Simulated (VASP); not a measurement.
# Fe (Fd-3m) in VASP: relaxation of cell and atoms with RPBE

Aim: the relaxation of cell and atoms of Fe with RPBE.

All numbers are computed with VASP 6.6.1; they aren't measurements. Logs are shortened: lines on timing, memory, paths and dates and some standing lists are left out, and cuts for length are marked.

### Step 1. The cell of the first run

It takes space group Fd-3m (No. 227, cubic). The conventional cell has a = 5.029 Å, b = 5.029 Å, c = 5.029 Å, α = 90.00°, β = 90.00°, γ = 90.00°. Within 2.9 Å of Fe (site symmetry -43m) lie 4 Fe at 2.18 Å.

This isn't the form of Fe at room conditions, which is bcc.

### Step 2. Relaxation of cell and atoms, RPBE

The input, INCAR:

```
ALGO     = Normal         # electronic algorithm
EDIFF    = 1E-7           # SCF threshold, eV
EDIFFG   = -0.01          # ionic threshold
ENCUT    = 690            # plane-wave cutoff, eV
GGA      = RP             # functional
GGA_COMPAT= False        
IBRION   = 2              # ionic algorithm
ISIF     = 3              # what is computed and relaxed
ISMEAR   = -1             # smearing method
LASPH    = True           # aspherical terms in the spheres
LCHARG   = False          # write CHGCAR
LREAL    = False          # projectors in reciprocal space
LWAVE    = False          # write WAVECAR
NELM     = 120            # most SCF steps
NELMIN   = 4            
NSW      = 80             # ionic steps
PREC     = Accurate       # precision mode
SIGMA    = 0.1            # smearing width, eV
```

The input, KPOINTS:

```
k-points
0
Gamma
  11 11 11
```

The input, POSCAR:

```
Fe
1.0
    0.0000000000      2.5145090540      2.5145090540
    2.5145090540      0.0000000000      2.5145090540
    2.5145090540      2.5145090540      0.0000000000
Fe
2
Direct
    0.1250000000      0.1250000000      0.1250000000
    0.8750000000      0.8750000000      0.8750000000
```

Potentials or basis: VASP PAW PBE potentials, release 64 (Fe_sv).

The run is started by

```
> cat potpaw_PBE.64/Fe_sv/POTCAR > POTCAR
> mpirun -np 1 vasp_std > vasp.out
```

OUTCAR:

```text
EDIFF = 1E-7
   EDIFFG = -0.01
   ENCUT = 690
   GGA = RP
   IBRION = 2
   ISIF = 3
   ISMEAR = -1
   LASPH = True
   LREAL = False
   NELM = 120
   NELMIN = 4
   NSW = 80
   PREC = Accurate

 ion  position               nearest neighbor table
   1  0.125  0.125  0.125-   2 2.18   2 2.18   2 2.18   2 2.18
   2  0.875  0.875  0.875-   1 2.18   1 2.18   1 2.18   1 2.18

  LATTYP: Found a face centered cubic cell.
 ALAT       =     5.0290181080

  Lattice vectors:

 A1 = (   0.0000000000,   2.5145090540,   2.5145090540)
 A2 = (   2.5145090540,   0.0000000000,   2.5145090540)
 A3 = (   2.5145090540,   2.5145090540,   0.0000000000)

Analysis of symmetry for initial positions (statically):
=====================================================================
 Subroutine PRICEL returns:
 Original cell was already a primitive cell.

 Routine SETGRP: Setting up the symmetry group for a
 face centered cubic supercell.

 Subroutine GETGRP returns: Found 48 space group operations
 (whereof 12 operations were pure point group operations)
 out of a pool of 48 trial point group operations.

The static configuration has the point symmetry D_3d.
 The point group associated with its full space group is O_h .

Analysis of symmetry for dynamics (positions and initial velocities):
=====================================================================
 Subroutine PRICEL returns:
 Original cell was already a primitive cell.

 Routine SETGRP: Setting up the symmetry group for a
 face centered cubic supercell.

 Subroutine GETGRP returns: Found 48 space group operations
 (whereof 12 operations were pure point group operations)
 out of a pool of 48 trial point group operations.

The dynamic configuration has the point symmetry D_3d.
 The point group associated with its full space group is O_h .

 Subroutine INISYM returns: Found 48 space group operations
 (whereof 12 operations are pure point group operations),
 and found     1 'primitive' translations

----------------------------------------------------------------------------------------

                                     Primitive cell

  volume of cell :      31.7973

  direct lattice vectors                    reciprocal lattice vectors
     0.000000000  2.514509054  2.514509054    -0.198845973  0.198845973  0.198845973
     2.514509054  0.000000000  2.514509054     0.198845973 -0.198845973  0.198845973
     2.514509054  2.514509054  0.000000000     0.198845973  0.198845973 -0.198845973

  length of vectors
     3.556052807  3.556052807  3.556052807     0.344411328  0.344411328  0.344411328

  position of ions in fractional coordinates (direct lattice)
     0.125000000  0.125000000  0.125000000
     0.875000000  0.875000000  0.875000000

  ion indices of the primitive-cell ions
   primitive index   ion index
                 1           1
                 2           2

----------------------------------------------------------------------------------------

 KPOINTS: k-points

Automatic generation of k-mesh.
 Grid dimensions read from file:
 generate k-points for:   11   11   11

 Generating k-lattice:

  Cartesian coordinates                     Fractional coordinates (reciprocal lattice)
    -0.018076907  0.018076907  0.018076907     0.090909091  0.000000000  0.000000000
     0.018076907 -0.018076907  0.018076907     0.000000000  0.090909091  0.000000000
     0.018076907  0.018076907 -0.018076907     0.000000000  0.000000000  0.090909091

  Length of vectors
     0.031310121  0.031310121  0.031310121

  Shift w.r.t. Gamma in fractional coordinates (k-lattice)
     0.000000000  0.000000000  0.000000000

 Subroutine IBZKPT returns following result:
 ===========================================

 Found     56 irreducible k-points:

 Following reciprocal coordinates:
            Coordinates               Weight
  0.000000  0.000000  0.000000      1.000000
  0.090909  0.000000  0.000000      8.000000
  0.181818  0.000000  0.000000      8.000000
  0.272727  0.000000  0.000000      8.000000
  0.363636  0.000000  0.000000      8.000000
  0.454545  0.000000  0.000000      8.000000
[... 16 lines left out ...]
 -0.272727  0.181818  0.000000     24.000000
 -0.181818  0.181818  0.000000     12.000000
 [... further k-points ...]
   k-points           NKPTS =     56   k-points in BZ     NKDIM =     56   number of bands    NBANDS=     20
   number of dos      NEDOS =    301   number of ions     NIONS =      2
   total plane-waves  NPLWV =  27000
   dimension x,y,z NGX =    30 NGY =   30 NGZ =   30
   dimension x,y,z NGXF=    60 NGYF=   60 NGZF=   60
   ions per type =               2
   NGX,Y,Z   is equivalent  to a cutoff of  14.03, 14.03, 14.03 a.u.
   NGXF,Y,Z  is equivalent  to a cutoff of  28.05, 28.05, 28.05 a.u.
 SYSTEM =  unknown system
   PREC   = accura    normal or accurate (medium, high low for compatibility)
   ISTART =      0    job   : 0-new  1-cont  2-samecut
   ICHARG =      2    charge: 1-file 2-atom 10-const
   ISPIN  =      1    spin polarized calculation?
   LNONCOLLINEAR =      F non collinear calculations
   LSORBIT =      F    spin-orbit coupling
   LASPH  =      T    aspherical Exc in radial PAW
   ENCUT  =  690.0 eV  50.71 Ry    7.12 a.u.   7.62  7.62  7.62*2*pi/ulx,y,z
   NELM   =    120;   NELMIN=  4; NELMDL= -5     # of ELM steps
   EDIFF  = 0.1E-06   stopping-criterion for ELM
   LREAL  =      F    real-space projection
   EDIFFG = -.1E-01   stopping-criterion for IOM
   NSW    =     80    number of steps for IOM
   IBRION =      2    ionic relax: 0-MD 1-quasi-New 2-CG
   NFREE  =      1    steps in history (QN), initial steepest desc. (CG)
   ISIF   =      3    stress and relaxation
   ISYM   =      2    0-nonsym 1-usesym 2-fastsym
   POTIM  = 0.5000    time-step for ionic-motion
   TEBEG  =    0.0;   TEEND  =   0.0 temperature during run
   PSTRESS=    0.0 pullay stress
   NELECT =      32.0000    total number of electrons
   NUPDOWN=      -1.0000    fix difference up-down
   EMIN   =  10.00;   EMAX   =-10.00  energy-range for DOS
   EFERMI =   0.00;   METHOD = LEGACY
   ISMEAR =    -1;   SIGMA  =   0.10  broadening in eV -4-tet -1-fermi 0-gaus
   EFERMI_NEDOS =   21; number of points for ismear=-14 and -15
   IALGO  =     38    algorithm
   IMIX   =      4    mixing-type and parameters
     AMIX     =   0.40;   BMIX     =  1.00
     AMIX_MAG =   1.60;   BMIX_MAG =  1.00
  volume/ion in A,a.u.               =      15.90       107.29
  Fermi-wavevector in a.u.,A,eV,Ry     =   1.640571  3.100229 36.619703  2.691472
  Thomas-Fermi vector in A             =   2.731187
   LORBIT       =      0    0 simple, 1 ext, 2 COOP (PROOUT), +10 PAW based schemes
   GGA     = RP    functional components
   LHFCALC =     F    Hartree Fock is set to
   AEXX    =    0.0000 exact exchange contribution
   IVDW    =     0    specifies the selected vdW correction
   LEPSILON=     F    determine dielectric tensor
   LRPA    =     F    only Hartree local field effects (RPA)
 conjugate gradient relaxation of ions
 non-spin polarized calculation
  energy-cutoff  :      690.00
  volume of cell :       31.80
 maximum number of plane-waves:      1363
   NGX = 15   NGY = 15   NGZ = 15

--------------------------------------- Ionic step        1  -------------------------------------------

 number of electron      31.9999980 magnetization

 Free energy of the ion-electron system (eV)
  ---------------------------------------------------
  ext. energy  EPLUGINS =         0.00000000
  ---------------------------------------------------
  free energy    TOTEN  =       -13.07265888 eV

  energy without entropy =      -12.97812622  energy(sigma->0) =      -13.02539255

------------------------ aborting loop because EDIFF is reached ----------------------------------------

  FORCE on cell =-STRESS in cart. coord.  units (eV):
  Direction    XX          YY          ZZ          XY          YZ          ZX
  --------------------------------------------------------------------------------------
  -------------------------------------------------------------------------------------
  Total       -1.8173995     -1.8173995     -1.8173995      0.0000000      0.0000000     -0.0000000
  in kB      -91.5738283    -91.5738283    -91.5738283      0.0000000      0.0000000     -0.0000000
  external PRESSURE =     -91.5738283 kB  Pullay stress =       0.0000000 kB
[... 57 lines left out ...]
  energy  without entropy=      -13.0023673376  energy(sigma->0) =      -13.04257668

--------------------------------------- Ionic step        3  -------------------------------------------

 number of electron      32.0000026 magnetization

 Free energy of the ion-electron system (eV)
  ---------------------------------------------------
  ext. energy  EPLUGINS =         0.00000000
  ---------------------------------------------------
  free energy    TOTEN  =       -13.13956762 eV

  energy without entropy =      -13.05275431  energy(sigma->0) =      -13.09616096

 E-fermi :   8.3663     XC(G=0): -11.7148

 val. band max:        8.3558042010   @ k =   0.4545   0.0909   0.0000
 cond. band min:       8.3678886736   @ k =   0.4545   0.3636   0.0909
 fundamental gap:      0.0120844726
 Fermi energy:         8.3662621360

 k-point     1 :       0.0000    0.0000    0.0000
  band No.  band energies     occupation
      1     -78.8636      2.00000
      2     -78.5022      2.00000
      3     -44.9803      2.00000
      4     -44.9803      2.00000
      5     -44.9803      2.00000
      6     -44.4255      2.00000
[... 12 lines left out ...]
     19       9.5604      0.00001
[... 513 lines left out ...]
      4     -45.0161      2.00000
      5     -44.9382      2.00000
      6     -44.4717      2.00000
[... 12 lines left out ...]
     19       9.7165      0.00000
     20      15.5000      0.00000

 [... further k-points ...]

------------------------ aborting loop because EDIFF is reached ----------------------------------------

  FORCE on cell =-STRESS in cart. coord.  units (eV):
  Direction    XX          YY          ZZ          XY          YZ          ZX
  --------------------------------------------------------------------------------------
  -------------------------------------------------------------------------------------
  Total       -0.0107296     -0.0107296     -0.0107296      0.0000000     -0.0000000     -0.0000000
  in kB       -0.5803925     -0.5803925     -0.5803925      0.0000000     -0.0000000     -0.0000000
  external PRESSURE =      -0.5803925 kB  Pullay stress =       0.0000000 kB
[... 17 lines left out ...]
  FREE ENERGIE OF THE ION-ELECTRON SYSTEM (eV)
  ---------------------------------------------------
  free  energy   TOTEN  =       -13.1395676170 eV

  energy  without entropy=      -13.0527543089  energy(sigma->0) =      -13.09616096

 reached required accuracy - stopping structural energy minimisation
```

Run time: 3.9 min. Hardware: 1 thread of Intel Xeon Platinum 8175M at 2.50GHz (Skylake/Cascade Lake), shared host; peak memory 0.19 GiB.

Results:

```yaml
Free_energy: -13.1396 eV
Relaxed_volume: 14.81 Å³/atom
Relaxed_cell: a = 3.473 Å, b = 3.473 Å, c = 3.473 Å, α = 60.00°, β = 60.00°, γ = 60.00°
Space_group_after_relaxing_to_0.1_Å: Fd-3m (No. 227)
Energy_gained_by_relaxing: 33.5 meV/atom
Ionic_steps: 3
Pressure_after_relaxing: -0.1 GPa
Band_gap_on_the_k_mesh: zero (bands 16 and 17 overlap by 0.63 eV)
```

The path:
```tsv
step	energy change (eV)	largest force (eV/Å)	pressure (GPa)	volume (Å³)
1	0.0000	0.0000	-9.16	31.80
2	-0.0101	0.0000	10.63	27.80
3	-0.0669	0.0000	-0.06	29.62
```

Final structure:
```yaml
crystal:
  lattice:
    - [0.00000, 2.45573, 2.45573]
    - [2.45573, 0.00000, 2.45573]
    - [2.45573, 2.45573, 0.00000]
  atoms:
    - { symbol: Fe, position: [0.12500, 0.12500, 0.12500] }
    - { symbol: Fe, position: [0.87500, 0.87500, 0.87500] }
```

Caveat: the PAW data sets were made with another functional, which shifts forces and pressure a little; the run has no spin polarisation.
